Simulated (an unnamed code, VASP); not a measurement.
Zr2NbN3 in VASP and in the unnamed code

```xyz
6
Lattice="3.1001 0.0000 0.0000 0.0000 3.1001 0.0000 0.0000 0.0000 8.4329" Properties=species:S:1:pos:R:3 pbc="T T T"
Zr    0.0000    1.5501    5.4421
Zr    1.5501    0.0000    2.9908
Nb    0.0000    0.0000    0.0000
N     1.5501    1.5501    0.0000
N     0.0000    1.5501    3.1996
N     1.5501    0.0000    5.2333
```

Change from the starting cell: species swapped into the Zr2CuSb3 type (P-4m2, No. 115).

Alike in both runs: functional PBE; k mesh 6 × 6 × 4; occupations gaussian, width 0.1 eV; no spin polarisation.

The unnamed code relaxed the structure, and its values are those at the end. VASP's run is a single point on that final structure, the one shown.

|  | VASP | unnamed code |
| --- | --- | --- |
| version | VASP 6.6.1 | unnamed code |
| potentials or method | VASP PAW PBE potentials, release 64 (Zr_sv, Nb_sv, N) | scalar-relativistic, plane waves, PAW |
| plane-wave cutoff (eV) | 520 | 420 |
| valence electrons in the cell | 52 | 52 |

The unnamed code gave:

* gap on the k mesh at the Fermi level (eV): none
* pressure (GPa): 0.1
* rms of the force components (eV/Å): 0.001

Task: What did VASP give for the same quantities?

Result: gap on the k mesh at the Fermi level (eV): none; pressure (GPa): 0.1; rms of the force components (eV/Å): 0.008.

A gap of «none» marks a metal or a gap that the smearing closes.

Run times:

|  | VASP | unnamed code |
| --- | --- | --- |
| wall time | not given | 135 s |
| run on | 1 core | 1 thread |
| processor | Intel Xeon 6975P-C (Granite Rapids) | Intel Xeon Platinum 8175M (Skylake/Cascade Lake) |
| launch command | `mpirun -np 1 vasp_std > vasp.out` | `dft run input.yaml --threads 1 --pin off --max-ram 2560MiB --backend cpu --events-out ev --progress --plain --runs-dir out` |

Each time is that of a single run on a host shared with other jobs, which can slow it. The unnamed code's time covers its whole relaxation, of 11 steps. The unnamed code was a development build. These times show the scale of the cost.
